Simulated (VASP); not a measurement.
# GaAs (Imm2) in VASP: single point with r2SCAN

Aim: the single point of GaAs with r2SCAN.

All numbers are computed with VASP 6.6.1; they aren't measurements. Logs are shortened: lines on timing, memory, paths and dates and some standing lists are left out, and cuts for length are marked.

### 1 The cell of the first run

Symmetry: Imm2, No. 44, orthorhombic system. The conventional cell has a = 3.966 Å, b = 4.028 Å, c = 5.609 Å, α = 90.00°, β = 90.00°, γ = 90.00°. Ga (site symmetry mm2) has 4 As at 2.44 to 2.45 Å within 3.2 Å. As (site symmetry mm2) has 4 Ga at 2.44 to 2.45 Å within 3.2 Å.

### 2 Single point, r2SCAN, non-collinear spin, zero start, spin-orbit coupling

POSCAR reads:

```
GaAs
1.0
    0.0217840814      2.8260954978      2.8043114163
    2.8260954978      0.0217840814      2.8043114163
    2.8478795792      2.8478795792      0.0000000000
Ga As
1 1
Direct
    0.0010693455      0.0010693455     -0.0010693455
    0.2489306545      0.2489306545      0.2510693455
```

INCAR.step1 reads:

```
SYSTEM = GaAs
PREC = Accurate
ENCUT = 550
ISMEAR = 0
SIGMA = 0.01
LREAL = .False.
LASPH = .True.
NELM = 200
LNONCOLLINEAR = .True.
MAGMOM = 0 0 0 0 0 0
LSORBIT = .True.
GGA_COMPAT = .False.
NBANDS = 30
GGA = PE
ALGO = Normal
EDIFF = 1E-5
LWAVE = .True.
LCHARG = .False.
```

INCAR.step2 reads:

```
SYSTEM = GaAs
PREC = Accurate
ENCUT = 550
EDIFF = 1E-6
ISMEAR = 0
SIGMA = 0.01
LREAL = .False.
LASPH = .True.
NELM = 200
ALGO = Normal
ISIF = 2
LWAVE = .False.
LCHARG = .False.
LNONCOLLINEAR = .True.
MAGMOM = 0 0 0 0 0 0
LORBIT = 11
LSORBIT = .True.
GGA_COMPAT = .False.
LORBMOM = .True.
METAGGA = R2SCAN
LMIXTAU = .True.
NBANDS = 30
ISTART = 1
```

KPOINTS reads:

```
Automatic mesh
0
Gamma
  8 8 8
  0 0 0
```

Potentials or basis: VASP PAW PBE potentials, release 64 (Ga_d, As).

Command:

```
cat potpaw_PBE.64/Ga_d/POTCAR potpaw_PBE.64/As/POTCAR > POTCAR
cp INCAR.step1 INCAR
mpirun -np 1 vasp_ncl > vasp.out
cp INCAR.step2 INCAR
mpirun -np 1 vasp_ncl > vasp.out
```

OUTCAR:

```text
SYSTEM = GaAs
   PREC = Accurate
   ENCUT = 550
   EDIFF = 1E-6
   ISMEAR = 0
   LREAL = .False.
   LASPH = .True.
   NELM = 200
   ISIF = 2
   LNONCOLLINEAR = .True.
   LORBIT = 11
   LSORBIT = .True.
   METAGGA = R2SCAN
   ISTART = 1

 ion  position               nearest neighbor table
   1  0.001  0.001  0.999-   2 2.44   2 2.44   2 2.45   2 2.45
   2  0.249  0.249  0.251-   1 2.44   1 2.44   1 2.45   1 2.45

  LATTYP: Found a body centered orthorhombic cell.
 ALAT       =     3.9658952382
 B/A-ratio  =     1.0155361357
 C/A-ratio  =     1.4142135623

  Lattice vectors:

 A1 = (   2.8260954978,   0.0217840814,  -2.8043114163)
 A2 = (  -2.8260954978,  -0.0217840814,  -2.8043114163)
 A3 = (   0.0217840814,   2.8260954978,   2.8043114163)

Analysis of symmetry for initial positions (statically):
=====================================================================
 Subroutine PRICEL returns:
 Original cell was already a primitive cell.

 Routine SETGRP: Setting up the symmetry group for a
 body centered orthorhombic supercell.

 Subroutine GETGRP returns: Found  4 space group operations
 (whereof  4 operations were pure point group operations)
 out of a pool of  8 trial point group operations.

The static configuration has the point symmetry C_2v.

Analysis of symmetry for dynamics (positions and initial velocities):
=====================================================================
 Subroutine PRICEL returns:
 Original cell was already a primitive cell.

 Routine SETGRP: Setting up the symmetry group for a
 body centered orthorhombic supercell.

 Subroutine GETGRP returns: Found  4 space group operations
 (whereof  4 operations were pure point group operations)
 out of a pool of  8 trial point group operations.

The dynamic configuration has the point symmetry C_2v.

Analysis of structural, dynamic, and magnetic symmetry:
=====================================================================
 Subroutine PRICEL returns:
 Original cell was already a primitive cell.

 Routine SETGRP: Setting up the symmetry group for a
 body centered orthorhombic supercell.

 Subroutine GETGRP returns: Found  4 space group operations
 (whereof  4 operations were pure point group operations)
 out of a pool of  8 trial point group operations.

The overall configuration has the point symmetry C_2v.

 Subroutine INISYM returns: Found  4 space group operations
 (whereof  4 operations are pure point group operations),
 and found     1 'primitive' translations

----------------------------------------------------------------------------------------

                                     Primitive cell

  volume of cell :      44.7924

  direct lattice vectors                    reciprocal lattice vectors
     0.021784081  2.826095498  2.804311416    -0.178296889  0.178296889  0.178296889
     2.826095498  0.021784081  2.804311416     0.178296889 -0.178296889  0.178296889
     2.847879579  2.847879579  0.000000000     0.175569221  0.175569221 -0.178296889

  length of vectors
     3.981388304  3.981388304  4.027509925     0.308819270  0.308819270  0.305677744

  position of ions in fractional coordinates (direct lattice)
     0.001069345  0.001069345  0.998930655
     0.248930655  0.248930655  0.251069345

  ion indices of the primitive-cell ions
   primitive index   ion index
                 1           1
                 2           2

----------------------------------------------------------------------------------------

 KPOINTS: Automatic mesh

Automatic generation of k-mesh.
 Grid dimensions read from file:
 generate k-points for:    8    8    8

 Generating k-lattice:

  Cartesian coordinates                     Fractional coordinates (reciprocal lattice)
    -0.022287111  0.022287111  0.022287111     0.125000000  0.000000000  0.000000000
     0.022287111 -0.022287111  0.022287111     0.000000000  0.125000000  0.000000000
     0.021946153  0.021946153 -0.022287111     0.000000000  0.000000000  0.125000000

  Length of vectors
     0.038602409  0.038602409  0.038209718

  Shift w.r.t. Gamma in fractional coordinates (k-lattice)
     0.000000000  0.000000000  0.000000000

 Subroutine IBZKPT returns following result:
 ===========================================

 Found    164 irreducible k-points:

 Following reciprocal coordinates:
            Coordinates               Weight
  0.000000  0.000000  0.000000      1.000000
  0.125000 -0.000000  0.000000      2.000000
 -0.125000  0.000000  0.000000      2.000000
  0.250000 -0.000000  0.000000      2.000000
 -0.250000  0.000000  0.000000      2.000000
  0.375000 -0.000000  0.000000      2.000000
[... 49 lines left out ...]
   NUPDOWN=      -1.0000    fix difference up-down
   EMIN   =  10.00;   EMAX   =-10.00  energy-range for DOS
   EFERMI =   0.00;   METHOD = LEGACY
   ISMEAR =     0;   SIGMA  =   0.01  broadening in eV -4-tet -1-fermi 0-gaus
   EFERMI_NEDOS =   21; number of points for ismear=-14 and -15
   IALGO  =     38    algorithm
   IMIX   =      4    mixing-type and parameters
     AMIX     =   0.40;   BMIX     =  1.00
     AMIX_MAG =   1.60;   BMIX_MAG =  1.00
  volume/ion in A,a.u.               =      22.40       151.14
  Fermi-wavevector in a.u.,A,eV,Ry     =   1.208085  2.282950 19.857299  1.459470
  Thomas-Fermi vector in A             =   2.343704
   LORBIT       =     11    0 simple, 1 ext, 2 COOP (PROOUT), +10 PAW based schemes
   METAGGA = R2SCAN    functional components
   LHFCALC =     F    Hartree Fock is set to
   AEXX    =    0.0000 exact exchange contribution
   IVDW    =     0    specifies the selected vdW correction
   LEPSILON=     F    determine dielectric tensor
   LRPA    =     F    only Hartree local field effects (RPA)
 Gauss-broadening in eV      SIGMA  =   0.01
  energy-cutoff  :      550.00
  volume of cell :       44.79
 maximum number of plane-waves:      2654
   NGX = 15   NGY = 15   NGZ = 15

 number of electron      18.0000007 magnetization       0.0000000     -0.0000000     -0.0000000

 number of electron      18.0000007 magnetization      -0.0000000      0.0000000      0.0000000

 Free energy of the ion-electron system (eV)
  ---------------------------------------------------
  ext. energy  EPLUGINS =         0.00000000
  ---------------------------------------------------
  free energy    TOTEN  =       -27.06478512 eV

  energy without entropy =      -27.06478512  energy(sigma->0) =      -27.06478512

 E-fermi :   3.9777     XC(G=0): -10.2967

 val. band max:        3.9084193349   @ k =   0.0000   0.0000   0.0000
 cond. band min:       4.8206891129   @ k =   0.0000   0.0000   0.0000
 fundamental gap:      0.9122697780
 Fermi energy:         3.9776712365

 k-point     1 :       0.0000    0.0000    0.0000
  band No.  band energies     occupation
      1     -11.7335      1.00000
      2     -11.7335      1.00000
      3     -11.7321      1.00000
      4     -11.7321      1.00000
      5     -11.3089      1.00000
      6     -11.3089      1.00000
[... 781 lines left out ...]
     29      16.1881      0.00000
     30      16.1885      0.00000

 [... further k-points ...]

------------------------ aborting loop because EDIFF is reached ----------------------------------------

  FORCE on cell =-STRESS in cart. coord.  units (eV):
  Direction    XX          YY          ZZ          XY          YZ          ZX
  --------------------------------------------------------------------------------------
  -------------------------------------------------------------------------------------
  Total        0.3041659      0.3041659      0.4391320     -0.2659143      0.0000000      0.0000000
  in kB       10.8797007     10.8797007     15.7073019     -9.5114806      0.0000000      0.0000000
  external PRESSURE =      12.4889011 kB  Pullay stress =       0.0000000 kB

 VOLUME and BASIS-vectors are now :
 -----------------------------------------------------------------------------
  energy-cutoff  :      550.00
  volume of cell :       44.79
      direct lattice vectors                 reciprocal lattice vectors
     0.021784081  2.826095498  2.804311416    -0.178296889  0.178296889  0.178296889
     2.826095498  0.021784081  2.804311416     0.178296889 -0.178296889  0.178296889
     2.847879579  2.847879579  0.000000000     0.175569221  0.175569221 -0.178296889

 POSITION                                       TOTAL-FORCE (eV/Angst)
 -----------------------------------------------------------------------------------
      2.84788      2.84788      0.00600         0.000000     -0.000000      0.000068
      1.42394      1.42394      1.39616        -0.000000      0.000000     -0.000068
 -----------------------------------------------------------------------------------
    total drift:                                0.000099      0.000099      0.001761

  FREE ENERGIE OF THE ION-ELECTRON SYSTEM (eV)
  ---------------------------------------------------
  free  energy   TOTEN  =       -27.0647851217 eV

  energy  without entropy=      -27.0647851217  energy(sigma->0) =      -27.06478512

 orbital moment (x)

 # of ion     p       d       tot
 ----------------------------------------
  1         0.000   0.000   0.000
  2         0.000  -0.000  -0.000
 ----------------------------------------
            0.000  -0.000  -0.000

 orbital moment (y)

 # of ion     p       d       tot
 ----------------------------------------
  1        -0.000  -0.000  -0.000
  2         0.000   0.000   0.000
 ----------------------------------------
           -0.000  -0.000  -0.000

 orbital moment (z)

 # of ion     p       d       tot
 ----------------------------------------
  1         0.000   0.000   0.000
  2         0.000   0.000   0.000
 ----------------------------------------
            0.000   0.000   0.000

 Spin-Orbit-Coupling matrix elements

 Ion:    1  E_soc:     -0.0114797
 l=   1
     0.0000000    -0.0011061    -0.0011052
    -0.0011061     0.0000000    -0.0011061
    -0.0011052    -0.0011061     0.0000000
 l=   2
     0.0000000    -0.0001615     0.0000000    -0.0001615    -0.0006458
    -0.0001615     0.0000000    -0.0004845    -0.0001616    -0.0001615
     0.0000000    -0.0004845     0.0000000    -0.0004845     0.0000000
    -0.0001615    -0.0001616    -0.0004845     0.0000000    -0.0001615
    -0.0006458    -0.0001615     0.0000000    -0.0001615     0.0000000
 l=   3
     0.0000000     0.0000000     0.0000000     0.0000000     0.0000000     0.0000000     0.0000000
     0.0000000     0.0000000     0.0000000     0.0000000     0.0000000     0.0000000     0.0000000
     0.0000000     0.0000000     0.0000000     0.0000000     0.0000000     0.0000000     0.0000000
     0.0000000     0.0000000     0.0000000     0.0000000     0.0000000     0.0000000     0.0000000
     0.0000000     0.0000000     0.0000000     0.0000000     0.0000000     0.0000000     0.0000000
     0.0000000     0.0000000     0.0000000     0.0000000     0.0000000     0.0000000     0.0000000
     0.0000000     0.0000000     0.0000000     0.0000000     0.0000000     0.0000000     0.0000000

 Ion:    2  E_soc:     -0.0227118
 l=   1
     0.0000000    -0.0037809    -0.0037710
    -0.0037809     0.0000000    -0.0037809
    -0.0037710    -0.0037809     0.0000000
 l=   2
     0.0000000    -0.0000039     0.0000000    -0.0000039    -0.0000038
    -0.0000039     0.0000000    -0.0000029    -0.0000038    -0.0000010
     0.0000000    -0.0000029     0.0000000    -0.0000029     0.0000000
    -0.0000039    -0.0000038    -0.0000029     0.0000000    -0.0000010
    -0.0000038    -0.0000010     0.0000000    -0.0000010     0.0000000
 l=   3
     0.0000000     0.0000000     0.0000000     0.0000000     0.0000000     0.0000000     0.0000000
     0.0000000     0.0000000     0.0000000     0.0000000     0.0000000     0.0000000     0.0000000
     0.0000000     0.0000000     0.0000000     0.0000000     0.0000000     0.0000000     0.0000000
     0.0000000     0.0000000     0.0000000     0.0000000     0.0000000     0.0000000     0.0000000
     0.0000000     0.0000000     0.0000000     0.0000000     0.0000000     0.0000000     0.0000000
     0.0000000     0.0000000     0.0000000     0.0000000     0.0000000     0.0000000     0.0000000
     0.0000000     0.0000000     0.0000000     0.0000000     0.0000000     0.0000000     0.0000000

 total charge

# of ion       s       p       d       tot
------------------------------------------
    1        0.848   0.804  10.001  11.653
    2        1.203   1.647   0.033   2.882
--------------------------------------------------
tot          2.050   2.451  10.034  14.535

 magnetization (x)

# of ion       s       p       d       tot
------------------------------------------
    1       -0.000   0.000   0.000  -0.000
    2       -0.000   0.000   0.000  -0.000
--------------------------------------------------
tot         -0.000   0.000   0.000  -0.000

 magnetization (y)

# of ion       s       p       d       tot
------------------------------------------
    1        0.000   0.000   0.000   0.000
    2        0.000   0.000   0.000   0.000
--------------------------------------------------
tot          0.000   0.000   0.000   0.000

 magnetization (z)

# of ion       s       p       d       tot
------------------------------------------
    1        0.000   0.000   0.000   0.000
    2        0.000   0.000   0.000   0.000
--------------------------------------------------
tot          0.000   0.000   0.000   0.000
```

It took 86 min on 1 thread of Intel Xeon 8259CL, shared host; peak memory 0.58 GiB.

Results:

```
Free energy                                           : -27.0648 eV
Pressure                                              : 1.2 GPa
Net moment                                            : 0.00 μB per cell
Valence electrons inside the program's atomic spheres : Ga 11.65; As 2.88
```

Moments on the atoms (μB; x, y, z):
```
Ga  0.00 0.00 0.00
As  0.00 0.00 0.00
```

Caveat: the PAW data sets were made with another functional, which shifts forces and pressure a little.
